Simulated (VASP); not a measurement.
Here is a VASP 6.6.1 calculation.

File INCAR:

```
SYSTEM = TiH
  PREC = Accurate
  ENCUT = 520
  EDIFF = 1E-7
  ISMEAR = -1
  SIGMA = 0.05
  LREAL = .FALSE.
  LASPH = .TRUE.
  NELM = 80
  ALGO = Normal
  ISIF = 2
  LWAVE = .FALSE.
  LCHARG = .FALSE.
  NBANDS = 21
```

File KPOINTS:

```
regular mesh
0
G
  8 8 5
  0 0 0
```

POSCAR

```
TiH
1.0
    2.9474928546      0.0000000000      0.0000000000
    0.0000000000      2.9474928546      0.0000000000
    0.0000000000      0.0000000000      4.5681404800
Ti H
2 2
Direct
    0.4050000000      0.0000000000      0.4525000000
    0.0000000000      0.5000000000      0.0000000000
    0.0950000000      0.0000000000      0.2975000000
    0.0000000000      0.0000000000      0.7500000000
```

Potentials or basis: VASP PAW LDA potentials, release 64 (Ti_sv, H).

Command:

```bash
$ cat potpaw_LDA.64/Ti_sv/POTCAR potpaw_LDA.64/H/POTCAR > POTCAR
$ mpirun -np 1 vasp_std > vasp.out
```

(1) Predict the largest force.

(2) Estimate the pressure.

## Answers

(1) 19.979 eV/Å.

(2) 18.1 GPa.

Caveat: the cell differs from its parent crystal (shortest bond scaled by 0.62); forces of over 1 eV/Å act on the atoms, so gaps and moduli don't describe the material at rest.

Run time: the LDA single point behind this (4 atoms in its input) took 32 s of wall time on one MPI rank of Intel Xeon 6975P-C (Granite Rapids). The host was shared, so the time is rough.
